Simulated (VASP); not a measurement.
Here is a VASP 6.6.1 calculation.

Contents of POSCAR:

```
ZnS
1.0
   -3.8067217473      0.0000000000      0.0000000000
   -1.9033608736     -3.2967177383      0.0000000000
   -4.7582118480     -2.7471548914     12.4914703042
Zn S
4 4
Direct
   -0.4220064814     -0.4220064814      0.9064440355
   -0.0053564814     -0.0053564814      0.4064440355
    0.5363018519      0.5363018519      0.1564440355
    0.1196518519      0.1196518519      0.6564440355
    0.2553731481      0.2553731481      0.0935559645
   -0.1612768519     -0.1612768519      0.5935559645
    0.3803814814      0.3803814814      0.3435559645
   -0.0362685186     -0.0362685186      0.8435559645
```

File INCAR.step1:

```
ALGO     = Normal         # electronic algorithm
EDIFF    = 1E-4           # SCF threshold, eV
ENCUT    = 520            # plane-wave cutoff, eV
GGA      = PE             # functional
ISMEAR   = 0              # smearing method
LASPH    = T              # aspherical terms in the spheres
LCHARG   = F              # write CHGCAR
LREAL    = F              # projectors in reciprocal space
LWAVE    = T              # write WAVECAR
NBANDS   = 46             # bands
NELM     = 80             # most SCF steps
PREC     = Accurate       # precision mode
SIGMA    = 0.05           # smearing width, eV
```

Contents of INCAR.step2:

```
ALGO     = Normal         # electronic algorithm
EDIFF    = 1E-7           # SCF threshold, eV
ENCUT    = 520            # plane-wave cutoff, eV
ISIF     = 2              # what is computed and relaxed
ISMEAR   = 0              # smearing method
ISTART   = 1            
LASPH    = T              # aspherical terms in the spheres
LCHARG   = F              # write CHGCAR
LMIXTAU  = T            
LREAL    = F              # projectors in reciprocal space
LWAVE    = F              # write WAVECAR
METAGGA  = R2SCAN         # meta-GGA
NBANDS   = 46             # bands
NELM     = 80             # most SCF steps
PREC     = Accurate       # precision mode
SIGMA    = 0.05           # smearing width, eV
```

KPOINTS

```
k-points
0
Gamma
  7 7 2
```

Potentials or basis: VASP PAW PBE potentials, release 64 (Zn, S).

Launch:

```sh
$ cat potpaw_PBE.64/Zn/POTCAR potpaw_PBE.64/S/POTCAR > POTCAR
$ cp INCAR.step1 INCAR
$ mpirun -np 1 vasp_std > vasp.out
$ cp INCAR.step2 INCAR
$ mpirun -np 1 vasp_std > vasp.out
```

Task: Estimate the band gap on the k mesh.

Result: 2.49 eV.

Task: What does it give for the largest force?

Result: 0.690 eV/Å.

Stress tensor (GPa, compression positive):
```
-1.11 -0.92 -1.43
-0.92 -0.05 -0.82
-1.43 -0.82 -0.57
```

Caveat: the cell differs from its parent crystal (the part above a cut slid along it); the PAW data sets were made with another functional, which shifts forces and pressure a little.

Timing: the r2SCAN single point behind this (8 atoms in its input) took 8 min on one MPI rank of Intel Xeon 6975P-C (Granite Rapids). The host was shared, so the time is rough.
